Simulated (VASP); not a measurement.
# NaCI (P1) in VASP: single point with PBE

Aim: the single point of NaCI with PBE.

Everything below comes from runs of VASP 6.6.1. Logs are shortened: lines on timing, memory, paths and dates and some standing lists are left out, and cuts for length are marked.

## 1. The cell of the first run

The typed cell holds 3 atoms: a = 4.909 Å, b = 4.787 Å, c = 5.011 Å, α = 58.56°, β = 57.98°, γ = 59.96°.

## 2. Single point, PBE

File INCAR:

```
ALGO = Normal
EDIFF = 1E-6
ENCUT = 600
GGA = PE
GGA_COMPAT = False
ISIF = 2
ISMEAR = -1
LASPH = True
LCHARG = True
LELF = True
LREAL = False
LVHAR = True
LWAVE = False
NBANDS = 16
NELM = 120
PREC = Accurate
SIGMA = 0.15
```

File KPOINTS:

```
Automatic mesh
0
Gamma
  2 2 2
  0.5 0.5 0.5
```

File POSCAR:

```
NaCI
1.0
   -2.2230403500      4.3503503744     -0.4803353145
   -4.7511331803      0.3300224112      0.4839598045
   -2.0719951112      2.3694701945      3.8984530566
Na I C
1 1 1
Direct
    0.3429210000      0.6019180000      0.3124980000
    0.5671990000      0.7343330000      0.5570340000
    1.0432720000      1.3466210000      1.0498940000
```

Potentials or basis: VASP PAW PBE potentials, release 64 (Na_pv, I, C).

Run with:

```sh
cat potpaw_PBE.64/Na_pv/POTCAR potpaw_PBE.64/I/POTCAR potpaw_PBE.64/C/POTCAR > POTCAR
mpirun -np 1 vasp_std > vasp.out
```

OUTCAR:

```text
EDIFF = 1E-6
   ENCUT = 600
   GGA = PE
   ISIF = 2
   ISMEAR = -1
   LASPH = True
   LREAL = False
   NELM = 120
   PREC = Accurate

 ion  position               nearest neighbor table
   1  0.343  0.602  0.312-   2 2.46   2 3.12   2 3.14
   2  0.567  0.734  0.557-   1 2.46   1 3.12   1 3.14
   3  0.043  0.347  0.050-

  LATTYP: Found a triclinic cell.
 ALAT       =     4.7954032388
 B/A-ratio  =     2.4951470353
 C/A-ratio  =     1.0105605496
 COS(alpha) =     0.0069673561
 COS(beta)  =     0.5025994858
 COS(gamma) =     0.8174629332

  Lattice vectors:

 A1 = (  -2.6791380691,  -2.0394477833,  -3.4144932521)
 A2 = (  -0.7581881967,  -2.4280377979, -11.6917346798)
 A3 = (  -2.5280928303,  -4.0203279632,   0.9642951190)

Analysis of symmetry for initial positions (statically):
=====================================================================
 Subroutine PRICEL returns:
 Original cell was already a primitive cell.

 Routine SETGRP: Setting up the symmetry group for a
 triclinic supercell.

 Subroutine GETGRP returns: Found  1 space group operations
 (whereof  1 operations were pure point group operations)
 out of a pool of  2 trial point group operations.

The static configuration has the point symmetry C_1 .

Analysis of symmetry for dynamics (positions and initial velocities):
=====================================================================
 Subroutine PRICEL returns:
 Original cell was already a primitive cell.

 Routine SETGRP: Setting up the symmetry group for a
 triclinic supercell.

 Subroutine GETGRP returns: Found  1 space group operations
 (whereof  1 operations were pure point group operations)
 out of a pool of  2 trial point group operations.

The dynamic configuration has the point symmetry C_1 .

 Subroutine INISYM returns: Found  1 space group operations
 (whereof  1 operations are pure point group operations),
 and found     1 'primitive' translations

----------------------------------------------------------------------------------------

                                     Primitive cell

  volume of cell :      80.9832

  direct lattice vectors                    reciprocal lattice vectors
    -2.223040350  4.350350374 -0.480335314     0.001726883  0.216332517 -0.130568549
    -4.751133180  0.330022411  0.483959804    -0.223475595 -0.119304578 -0.046262375
    -2.071995111  2.369470194  3.898453057     0.027955368  0.041465362  0.246167501

  length of vectors
     4.908989590  4.787107517  5.010537793     0.252687328  0.257517245  0.251195775

  position of ions in fractional coordinates (direct lattice)
     0.342921000  0.601918000  0.312498000
     0.567199000  0.734333000  0.557034000
     0.043272000  0.346621000  0.049894000

  ion indices of the primitive-cell ions
   primitive index   ion index
                 1           1
                 2           2
                 3           3

----------------------------------------------------------------------------------------

 KPOINTS: Automatic mesh

Automatic generation of k-mesh.
 Grid dimensions read from file:
 generate k-points for:    2    2    2

 Generating k-lattice:

  Cartesian coordinates                     Fractional coordinates (reciprocal lattice)
     0.000863441  0.108166258 -0.065284274     0.500000000  0.000000000  0.000000000
    -0.111737798 -0.059652289 -0.023131188     0.000000000  0.500000000  0.000000000
     0.013977684  0.020732681  0.123083750    -0.000000000  0.000000000  0.500000000

  Length of vectors
     0.126343664  0.128758622  0.125597887

  Shift w.r.t. Gamma in fractional coordinates (k-lattice)
     0.500000000  0.500000000  0.500000000

 Subroutine IBZKPT returns following result:
 ===========================================

 Found      4 irreducible k-points:

 Following reciprocal coordinates:
            Coordinates               Weight
  0.250000  0.250000  0.250000      2.000000
 -0.250000  0.250000  0.250000      2.000000
  0.250000 -0.250000  0.250000      2.000000
 -0.250000 -0.250000  0.250000      2.000000
   k-points           NKPTS =      4   k-points in BZ     NKDIM =      4   number of bands    NBANDS=     16
   number of dos      NEDOS =    301   number of ions     NIONS =      3
   total plane-waves  NPLWV =  64000
   dimension x,y,z NGX =    40 NGY =   40 NGZ =   40
   dimension x,y,z NGXF=    80 NGYF=   80 NGZF=   80
   ions per type =               1   1   1
   NGX,Y,Z   is equivalent  to a cutoff of  13.55, 13.89, 13.27 a.u.
   NGXF,Y,Z  is equivalent  to a cutoff of  27.09, 27.78, 26.54 a.u.
 SYSTEM =  unknown system
   PREC   = accura    normal or accurate (medium, high low for compatibility)
   ISTART =      0    job   : 0-new  1-cont  2-samecut
   ICHARG =      2    charge: 1-file 2-atom 10-const
   ISPIN  =      1    spin polarized calculation?
   LNONCOLLINEAR =      F non collinear calculations
   LSORBIT =      F    spin-orbit coupling
   LASPH  =      T    aspherical Exc in radial PAW
   ENCUT  =  600.0 eV  44.10 Ry    6.64 a.u.   9.80  9.56 10.01*2*pi/ulx,y,z
   NELM   =    120;   NELMIN=  2; NELMDL= -5     # of ELM steps
   EDIFF  = 0.1E-05   stopping-criterion for ELM
   LREAL  =      F    real-space projection
   EDIFFG = 0.1E-04   stopping-criterion for IOM
   NSW    =      0    number of steps for IOM
   IBRION =     -1    ionic relax: 0-MD 1-quasi-New 2-CG
   NFREE  =      0    steps in history (QN), initial steepest desc. (CG)
   ISIF   =      2    stress and relaxation
   ISYM   =      2    0-nonsym 1-usesym 2-fastsym
   POTIM  = 0.5000    time-step for ionic-motion
   TEBEG  =    0.0;   TEEND  =   0.0 temperature during run
   PSTRESS=    0.0 pullay stress
   NELECT =      18.0000    total number of electrons
   NUPDOWN=      -1.0000    fix difference up-down
   EMIN   =  10.00;   EMAX   =-10.00  energy-range for DOS
   EFERMI =   0.00;   METHOD = LEGACY
   ISMEAR =    -1;   SIGMA  =   0.15  broadening in eV -4-tet -1-fermi 0-gaus
   EFERMI_NEDOS =   21; number of points for ismear=-14 and -15
   IALGO  =     38    algorithm
   IMIX   =      4    mixing-type and parameters
     AMIX     =   0.40;   BMIX     =  1.00
     AMIX_MAG =   1.60;   BMIX_MAG =  1.00
  volume/ion in A,a.u.               =      26.99       182.17
  Fermi-wavevector in a.u.,A,eV,Ry     =   0.991670  1.873985 13.380104  0.983410
  Thomas-Fermi vector in A             =   2.123428
   LORBIT       =      0    0 simple, 1 ext, 2 COOP (PROOUT), +10 PAW based schemes
   GGA     = PE    functional components
   LHFCALC =     F    Hartree Fock is set to
   AEXX    =    0.0000 exact exchange contribution
   IVDW    =     0    specifies the selected vdW correction
   LEPSILON=     F    determine dielectric tensor
   LRPA    =     F    only Hartree local field effects (RPA)
 non-spin polarized calculation
  energy-cutoff  :      600.00
  volume of cell :       80.98
 maximum number of plane-waves:      2718
   NGX = 19   NGY = 19   NGZ = 21

 number of electron      18.0000000 magnetization

 Free energy of the ion-electron system (eV)
  ---------------------------------------------------
  ext. energy  EPLUGINS =         0.00000000
  ---------------------------------------------------
  free energy    TOTEN  =        -6.37486778 eV

  energy without entropy =       -5.97984879  energy(sigma->0) =       -6.17735828

 E-fermi :   2.2361     XC(G=0):  -8.0496

 val. band max:        2.2298537586   @ k =  -0.2500  -0.2500   0.2500
 cond. band min:       2.3433077094   @ k =   0.2500   0.2500   0.2500
 fundamental gap:      0.1134539509
 Fermi energy:         2.2360952582

 k-point     1 :       0.2500    0.2500    0.2500
  band No.  band energies     occupation
      1     -21.6047      2.00000
      2     -21.4975      2.00000
      3     -21.4930      2.00000
      4     -10.8649      2.00000
      5      -6.3474      2.00000
      6      -0.6914      2.00000
[... 8 lines left out ...]
     15       8.8442      0.00000
     16      10.4197      0.00000

 k-point     2 :      -0.2500    0.2500    0.2500
  band No.  band energies     occupation
      1     -21.6041      2.00000
      2     -21.4997      2.00000
      3     -21.4945      2.00000
      4     -10.6881      2.00000
      5      -6.5159      2.00000
      6      -1.4195      2.00000
[... 8 lines left out ...]
     15      10.1881      0.00000
     16      11.6094      0.00000

 k-point     3 :       0.2500   -0.2500    0.2500
  band No.  band energies     occupation
      1     -21.6044      2.00000
      2     -21.4983      2.00000
      3     -21.4952      2.00000
      4     -10.7175      2.00000
      5      -6.4014      2.00000
      6      -1.3609      2.00000
[... 8 lines left out ...]
     15      10.2496      0.00000
     16      11.5925      0.00000

 k-point     4 :      -0.2500   -0.2500    0.2500
  band No.  band energies     occupation
      1     -21.6041      2.00000
      2     -21.5005      2.00000
      3     -21.4937      2.00000
      4     -10.6791      2.00000
      5      -6.5250      2.00000
      6      -1.3949      2.00000
[... 8 lines left out ...]
     15      10.1642      0.00000
     16      11.7145      0.00000

------------------------ aborting loop because EDIFF is reached ----------------------------------------

  FORCE on cell =-STRESS in cart. coord.  units (eV):
  Direction    XX          YY          ZZ          XY          YZ          ZX
  --------------------------------------------------------------------------------------
  -------------------------------------------------------------------------------------
  Total        0.4494638      2.7969321      0.2740930     -2.0474887      2.2494592     -1.7707542
  in kB        8.8922195     55.3346766      5.4226727    -40.5076432     44.5034384    -35.0327108
  external PRESSURE =      23.2165229 kB  Pullay stress =       0.0000000 kB

 VOLUME and BASIS-vectors are now :
 -----------------------------------------------------------------------------
  energy-cutoff  :      600.00
  volume of cell :       80.98
      direct lattice vectors                 reciprocal lattice vectors
    -2.223040350  4.350350374 -0.480335314     0.001726883  0.216332517 -0.130568549
    -4.751133180  0.330022411  0.483959804    -0.223475595 -0.119304578 -0.046262375
    -2.071995111  2.369470194  3.898453057     0.027955368  0.041465362  0.246167501

 POSITION                                       TOTAL-FORCE (eV/Angst)
 -----------------------------------------------------------------------------------
     -4.26961      2.43093      1.34485         1.757657     -1.760335     -0.986625
     -5.90399      4.02974      2.25451        -1.040071      1.484244      0.943402
     -1.84642      0.42086      0.34147        -0.717586      0.276092      0.043223
 -----------------------------------------------------------------------------------
    total drift:                                0.000130      0.000307      0.000246

  FREE ENERGIE OF THE ION-ELECTRON SYSTEM (eV)
  ---------------------------------------------------
  free  energy   TOTEN  =        -6.3748677755 eV

  energy  without entropy=       -5.9798487869  energy(sigma->0) =       -6.17735828
```

Run time: 21 s. Hardware: 1 thread of Intel Xeon 8259CL, shared host; peak memory 0.23 GiB.

What came out:

```
Free energy            : -6.3749 eV
Pressure               : 2.3 GPa
Largest force          : 2.676 eV/Å
Band gap on the k mesh : zero (band 9 reaches 2.23 eV, above the bottom of band 10 at 2.16 eV)
```

Forces in eV/Å, atoms in the order of the input:
```
Na   1.758 -1.760 -0.987
I   -1.040  1.484  0.943
C   -0.718  0.276  0.043
```

Stress tensor (GPa, compression positive):
```
 0.89 -4.05 -3.50
-4.05  5.53  4.45
-3.50  4.45  0.54
```

Caveat: the k points lie up to 0.81 Å⁻¹ apart; spin-orbit coupling is left out, which moves the levels of the heavy elements; forces of over 1 eV/Å act on the atoms, so gaps and moduli don't describe the material at rest.
